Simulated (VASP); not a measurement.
# MgS (I4/mmm) in VASP: notebook

Runs on MgS. Level: PBE. Tasks: single point.

All numbers are computed with VASP 6.6.1; they aren't measurements. Logs are shortened: lines on timing, memory, paths and dates and some standing lists are left out, and cuts for length are marked.

## 1. The cell of the first run

Symmetry: I4/mmm, No. 139, tetragonal system. The conventional cell has a = 3.495 Å, b = 3.495 Å, c = 5.333 Å, α = 90.00°, β = 90.00°, γ = 90.00°. Within 3.3 Å of Mg (site symmetry 4/mmm) lie 6 S at 2.47 to 2.67 Å. S (site symmetry 4/mmm) has 6 Mg at 2.47 to 2.67 Å within 3.3 Å.

## 2. Single point, PBE (strain -0.050 along x and y, +0.025 along z)

Contents of INCAR:

```
SYSTEM = MgS
PREC     = Accurate       ! precision mode
ENCUT    = 600            ! plane-wave cutoff, eV
EDIFF    = 1E-6           ! SCF threshold, eV
ISMEAR   = 0              ! smearing method
SIGMA    = 0.05           ! smearing width, eV
LREAL    = .FALSE.        ! projectors in reciprocal space
LASPH    = .TRUE.         ! aspherical terms in the spheres
NELM     = 120            ! most SCF steps
ALGO     = Normal         ! electronic algorithm
ISIF     = 2              ! what is computed and relaxed
LWAVE    = .FALSE.        ! write WAVECAR
LCHARG   = .FALSE.        ! write CHGCAR
GGA      = PE             ! functional
NBANDS   = 11             ! bands
GGA_COMPAT= .FALSE.
```

Contents of KPOINTS:

```
Automatic mesh
0
G
  8 8 8
  0 0 0
```

Contents of POSCAR:

```
MgS
1.0
    0.0000000000      2.4715675000      2.6666912500
    2.4715675000      0.0000000000      2.6666912500
    2.4715675000      2.4715675000      0.0000000000
Mg S
1 1
Direct
    0.0000000000      0.0000000000      0.0000000000
    0.5000000000      0.5000000000      0.5000000000
```

Potentials or basis: VASP PAW PBE potentials, release 64 (Mg, S).

On the command line:

```bash
$ cat potpaw_PBE.64/Mg/POTCAR potpaw_PBE.64/S/POTCAR > POTCAR
$ mpirun -np 1 vasp_std > vasp.out
```

OUTCAR:

```text
SYSTEM = MgS
   PREC = Accurate
   ENCUT = 600
   EDIFF = 1E-6
   ISMEAR = 0
   LREAL = .FALSE.
   LASPH = .TRUE.
   NELM = 120
   ISIF = 2
   GGA = PE

 ion  position               nearest neighbor table
   1  0.000  0.000  0.000-   2 2.47   2 2.47   2 2.47   2 2.47   2 2.67   2 2.67
   2  0.500  0.500  0.500-   1 2.47   1 2.47   1 2.47   1 2.47   1 2.67   1 2.67

  LATTYP: Found a body centered tetragonal cell.
 ALAT       =     3.4953242788
 C/A-ratio  =     1.5258620015

  Lattice vectors:

 A1 = (  -2.4715675000,   0.0000000000,   2.6666912500)
 A2 = (   2.4715675000,   0.0000000000,   2.6666912500)
 A3 = (   0.0000000000,   2.4715675000,  -2.6666912500)

Analysis of symmetry for initial positions (statically):
=====================================================================
 Subroutine PRICEL returns:
 Original cell was already a primitive cell.

 Routine SETGRP: Setting up the symmetry group for a
 body centered tetragonal supercell.

 Subroutine GETGRP returns: Found 16 space group operations
 (whereof 16 operations were pure point group operations)
 out of a pool of 16 trial point group operations.

The static configuration has the point symmetry D_4h.

Analysis of symmetry for dynamics (positions and initial velocities):
=====================================================================
 Subroutine PRICEL returns:
 Original cell was already a primitive cell.

 Routine SETGRP: Setting up the symmetry group for a
 body centered tetragonal supercell.

 Subroutine GETGRP returns: Found 16 space group operations
 (whereof 16 operations were pure point group operations)
 out of a pool of 16 trial point group operations.

The dynamic configuration has the point symmetry D_4h.

 Subroutine INISYM returns: Found 16 space group operations
 (whereof 16 operations are pure point group operations),
 and found     1 'primitive' translations

----------------------------------------------------------------------------------------

                                     Primitive cell

  volume of cell :      32.5797

  direct lattice vectors                    reciprocal lattice vectors
     0.000000000  2.471567500  2.666691250    -0.202300767  0.202300767  0.187498272
     2.471567500  0.000000000  2.666691250     0.202300767 -0.202300767  0.187498272
     2.471567500  2.471567500  0.000000000     0.202300767  0.202300767 -0.187498272

  length of vectors
     3.635916409  3.635916409  3.495324279     0.342062571  0.342062571  0.342062571

  position of ions in fractional coordinates (direct lattice)
     0.000000000  0.000000000  0.000000000
     0.500000000  0.500000000  0.500000000

  ion indices of the primitive-cell ions
   primitive index   ion index
                 1           1
                 2           2

----------------------------------------------------------------------------------------

 KPOINTS: Automatic mesh

Automatic generation of k-mesh.
 Grid dimensions read from file:
 generate k-points for:    8    8    8

 Generating k-lattice:

  Cartesian coordinates                     Fractional coordinates (reciprocal lattice)
    -0.025287596  0.025287596  0.023437284     0.125000000  0.000000000  0.000000000
     0.025287596 -0.025287596  0.023437284     0.000000000  0.125000000  0.000000000
     0.025287596  0.025287596 -0.023437284    -0.000000000 -0.000000000  0.125000000

  Length of vectors
     0.042757821  0.042757821  0.042757821

  Shift w.r.t. Gamma in fractional coordinates (k-lattice)
     0.000000000  0.000000000  0.000000000

 Subroutine IBZKPT returns following result:
 ===========================================

 Found     59 irreducible k-points:

 Following reciprocal coordinates:
            Coordinates               Weight
  0.000000  0.000000  0.000000      1.000000
  0.125000  0.000000  0.000000      8.000000
  0.250000  0.000000  0.000000      8.000000
  0.375000  0.000000  0.000000      8.000000
  0.500000  0.000000  0.000000      4.000000
  0.125000  0.125000  0.000000      2.000000
[... 16 lines left out ...]
  0.250000  0.000000  0.125000     16.000000
  0.375000  0.000000  0.125000     16.000000
 [... further k-points ...]
   k-points           NKPTS =     59   k-points in BZ     NKDIM =     59   number of bands    NBANDS=     11
   number of dos      NEDOS =    301   number of ions     NIONS =      2
   total plane-waves  NPLWV =  25200
   dimension x,y,z NGX =    30 NGY =   30 NGZ =   28
   dimension x,y,z NGXF=    60 NGYF=   60 NGZF=   56
   ions per type =               1   1
   NGX,Y,Z   is equivalent  to a cutoff of  13.72, 13.72, 13.32 a.u.
   NGXF,Y,Z  is equivalent  to a cutoff of  27.43, 27.43, 26.63 a.u.
 SYSTEM =  MgS
   PREC   = accura    normal or accurate (medium, high low for compatibility)
   ISTART =      0    job   : 0-new  1-cont  2-samecut
   ICHARG =      2    charge: 1-file 2-atom 10-const
   ISPIN  =      1    spin polarized calculation?
   LNONCOLLINEAR =      F non collinear calculations
   LSORBIT =      F    spin-orbit coupling
   LASPH  =      T    aspherical Exc in radial PAW
   ENCUT  =  600.0 eV  44.10 Ry    6.64 a.u.   7.26  7.26  6.98*2*pi/ulx,y,z
   NELM   =    120;   NELMIN=  2; NELMDL= -5     # of ELM steps
   EDIFF  = 0.1E-05   stopping-criterion for ELM
   LREAL  =      F    real-space projection
[... 7 lines left out ...]
   TEBEG  =    0.0;   TEEND  =   0.0 temperature during run
   PSTRESS=    0.0 pullay stress
   NELECT =       8.0000    total number of electrons
   NUPDOWN=      -1.0000    fix difference up-down
   EMIN   =  10.00;   EMAX   =-10.00  energy-range for DOS
   EFERMI =   0.00;   METHOD = LEGACY
   ISMEAR =     0;   SIGMA  =   0.05  broadening in eV -4-tet -1-fermi 0-gaus
   EFERMI_NEDOS =   21; number of points for ismear=-14 and -15
   IALGO  =     38    algorithm
   IMIX   =      4    mixing-type and parameters
     AMIX     =   0.40;   BMIX     =  1.00
     AMIX_MAG =   1.60;   BMIX_MAG =  1.00
  volume/ion in A,a.u.               =      16.29       109.93
  Fermi-wavevector in a.u.,A,eV,Ry     =   1.025154  1.937259 14.298905  1.050940
  Thomas-Fermi vector in A             =   2.158979
   LORBIT       =      0    0 simple, 1 ext, 2 COOP (PROOUT), +10 PAW based schemes
   GGA     = PE    functional components
   LHFCALC =     F    Hartree Fock is set to
   AEXX    =    0.0000 exact exchange contribution
   IVDW    =     0    specifies the selected vdW correction
   LEPSILON=     F    determine dielectric tensor
   LRPA    =     F    only Hartree local field effects (RPA)
 non-spin polarized calculation
 Gauss-broadening in eV      SIGMA  =   0.05
  energy-cutoff  :      600.00
  volume of cell :       32.58
 maximum number of plane-waves:      1101
 NGX is ok and might be reduce to    30

 number of electron       8.0000001 magnetization

 Free energy of the ion-electron system (eV)
  ---------------------------------------------------
  ext. energy  EPLUGINS =         0.00000000
  ---------------------------------------------------
  free energy    TOTEN  =        -8.37409754 eV

  energy without entropy =       -8.37409754  energy(sigma->0) =       -8.37409754

 E-fermi :   4.8618     XC(G=0): -10.0055

 val. band max:        4.6076645696   @ k =   0.0000   0.0000   0.0000
 cond. band min:       7.2816924839   @ k =   0.5000   0.0000   0.5000
 fundamental gap:      2.6740279143
 Fermi energy:         4.8617631889

 k-point     1 :       0.0000    0.0000    0.0000
  band No.  band energies     occupation
      1      -8.7028      2.00000
      2       4.3450      2.00000
      3       4.3450      2.00000
      4       4.6077      2.00000
      5       8.7805      0.00000
      6      11.8164      0.00000
      7      12.6523      0.00000
      8      12.6523      0.00000
      9      14.3135      0.00000
     10      15.4180      0.00000
     11      16.9295      0.00000

 k-point     2 :       0.1250    0.0000    0.0000
  band No.  band energies     occupation
      1      -8.5321      2.00000
      2       3.3142      2.00000
      3       4.2668      2.00000
      4       4.3771      2.00000
      5       9.5286      0.00000
      6      12.0153      0.00000
      7      12.3884      0.00000
      8      12.9629      0.00000
      9      13.9137      0.00000
     10      14.7319      0.00000
     11      17.4618      0.00000

 k-point     3 :       0.2500    0.0000    0.0000
  band No.  band energies     occupation
      1      -8.0654      2.00000
      2       1.4223      2.00000
      3       4.0200      2.00000
      4       4.0953      2.00000
      5       9.6368      0.00000
      6      11.9131      0.00000
      7      12.8359      0.00000
      8      13.1923      0.00000
      9      14.8602      0.00000
     10      14.9638      0.00000
     11      16.9797      0.00000

 k-point     4 :       0.3750    0.0000    0.0000
  band No.  band energies     occupation
      1      -7.4830      2.00000
      2      -0.1705      2.00000
      3       3.7193      2.00000
      4       3.9438      2.00000
      5       9.1828      0.00000
      6      11.3792      0.00000
      7      12.1549      0.00000
      8      15.0156      0.00000
      9      16.4322      0.00000
     10      16.8399      0.00000
     11      17.2103      0.00000

 k-point     5 :       0.5000    0.0000    0.0000
  band No.  band energies     occupation
      1      -7.1857      2.00000
      2      -0.8227      2.00000
      3       3.6060      2.00000
      4       3.8860      2.00000
      5       8.9967      0.00000
      6      11.1871      0.00000
      7      11.8898      0.00000
      8      15.4408      0.00000
      9      17.0346      0.00000
     10      18.8257      0.00000
     11      19.4441      0.00000
[... 211 lines left out ...]
 k-point    21 :       0.5000    0.5000    0.0000
  band No.  band energies     occupation
      1      -6.9907      2.00000
      2      -0.2355      2.00000
      3       2.8345      2.00000
      4       2.8345      2.00000
      5       7.7712      0.00000
      6       8.7694      0.00000
      7      16.6956      0.00000
      8      17.3945      0.00000
      9      19.0213      0.00000
     10      19.0213      0.00000
     11      20.8060      0.00000

 k-point    22 :       0.1250    0.0000    0.1250
  band No.  band energies     occupation
      1      -8.4618      2.00000
      2       3.3153      2.00000
      3       3.8812      2.00000
      4       4.2626      2.00000
      5       9.8938      0.00000
      6      11.4995      0.00000
      7      12.7706      0.00000
      8      13.1491      0.00000
      9      13.5169      0.00000
     10      14.8892      0.00000
     11      17.7395      0.00000

 k-point    23 :       0.2500    0.0000    0.1250
  band No.  band energies     occupation
      1      -8.0831      2.00000
      2       1.8863      2.00000
      3       3.6434      2.00000
      4       3.9067      2.00000
      5      10.2525      0.00000
      6      11.3638      0.00000
      7      12.3521      0.00000
      8      13.1159      0.00000
      9      14.4494      0.00000
     10      15.5986      0.00000
     11      18.2788      0.00000

 k-point    24 :       0.3750    0.0000    0.1250
  band No.  band energies     occupation
      1      -7.5275      2.00000
      2       0.3176      2.00000
      3       3.4520      2.00000
      4       3.4990      2.00000
      5       9.7511      0.00000
      6      11.4883      0.00000
      7      12.4773      0.00000
      8      12.9837      0.00000
      9      16.3605      0.00000
     10      17.6796      0.00000
     11      18.0637      0.00000

 [... further k-points ...]

------------------------ aborting loop because EDIFF is reached ----------------------------------------

  FORCE on cell =-STRESS in cart. coord.  units (eV):
  Direction    XX          YY          ZZ          XY          YZ          ZX
  --------------------------------------------------------------------------------------
  -------------------------------------------------------------------------------------
  Total        2.6091898      2.6091898      0.3622215      0.0000000     -0.0000000     -0.0000000
  in kB      128.3123824    128.3123824     17.8130002      0.0000000     -0.0000000     -0.0000000
  external PRESSURE =      91.4792550 kB  Pullay stress =       0.0000000 kB

 VOLUME and BASIS-vectors are now :
 -----------------------------------------------------------------------------
  energy-cutoff  :      600.00
  volume of cell :       32.58
      direct lattice vectors                 reciprocal lattice vectors
     0.000000000  2.471567500  2.666691250    -0.202300767  0.202300767  0.187498272
     2.471567500  0.000000000  2.666691250     0.202300767 -0.202300767  0.187498272
     2.471567500  2.471567500  0.000000000     0.202300767  0.202300767 -0.187498272

 POSITION                                       TOTAL-FORCE (eV/Angst)
 -----------------------------------------------------------------------------------
      0.00000      0.00000      0.00000        -0.000000      0.000000      0.000000
      2.47157      2.47157      2.66669         0.000000     -0.000000      0.000000
 -----------------------------------------------------------------------------------
    total drift:                               -0.000000     -0.000000      0.000000

  FREE ENERGIE OF THE ION-ELECTRON SYSTEM (eV)
  ---------------------------------------------------
  free  energy   TOTEN  =        -8.3740975391 eV

  energy  without entropy=       -8.3740975391  energy(sigma->0) =       -8.37409754
```

It took 21 s on 1 thread of Intel Xeon 8259CL, shared host; peak memory 0.18 GiB.

What came out:

| Property | Result |
| --- | --- |
| Free energy | -8.3741 eV |
| Pressure | 9.1 GPa |
| Band gap on the k mesh | 2.67 eV (least direct gap 4.17 eV) |

Caveat: the cell differs from its parent crystal (strain -0.050 along x and y, +0.025 along z); the stress differs along the axes, from 2 to 13 GPa.

## 3. Single point, PBE (strain +0.000 along x and y, -0.050 along z)

Contents of INCAR:

```
PREC = Accurate
ENCUT = 600
EDIFF = 1E-6
ISMEAR = 0
SIGMA = 0.05
LREAL = False
LASPH = True
NELM = 120
ALGO = Normal
ISIF = 2
LWAVE = False
LCHARG = True
GGA = PE
LELF = True
LVHAR = True
NBANDS = 11
GGA_COMPAT = False
```

Contents of KPOINTS:

```
Automatic mesh
0
Gamma
  8 8 8
```

Contents of POSCAR:

```
MgS
1.0
    0.0000000000      2.6016500000      2.4715675000
    2.6016500000      0.0000000000      2.4715675000
    2.6016500000      2.6016500000      0.0000000000
Mg S
1 1
Direct
    0.0000000000      0.0000000000      0.0000000000
    0.5000000000      0.5000000000      0.5000000000
```

Potentials or basis: VASP PAW PBE potentials, release 64 (Mg, S).

On the command line:

```bash
$ cat potpaw_PBE.64/Mg/POTCAR potpaw_PBE.64/S/POTCAR > POTCAR
$ mpirun -np 1 vasp_std > vasp.out
```

Run time: 22 s. Hardware: 1 thread of Intel Xeon 8259CL, shared host; peak memory 0.19 GiB.

The run converged. Its results:

| Quantity | Value |
| --- | --- |
| Free energy | -8.4423 eV |
| Pressure | 5.8 GPa |
| Band gap on the k mesh | 2.65 eV (least direct gap 4.05 eV) |

Stress tensor (GPa, compression positive):
```
 3.30  0.00  0.00
 0.00  3.30  0.00
 0.00  0.00 10.95
```

Levels at points of the mesh, in eV from the valence-band top:
```csv
k point,band 1,band 2,band 3,band 4,band 5,band 6,band 7,band 8
"(0.00, 0.00, 0.00)",-13.05,-0.24,0.00,0.00,4.05,7.68,7.68,8.22
"(0.50, 0.00, 0.00)",-11.61,-5.19,-0.81,-0.66,4.51,6.61,7.26,10.62
"(0.50, 0.50, 0.00)",-11.07,-4.49,-2.04,-2.04,2.65,4.03,12.78,13.00
"(0.50, 0.00, 0.50)",-11.27,-4.57,-2.01,-1.57,2.93,4.24,12.25,12.79
```

Caveat: the cell differs from its parent crystal (strain +0.000 along x and y, -0.050 along z); the stress differs along the axes, from 3 to 11 GPa.

[end of part 1 of 2]
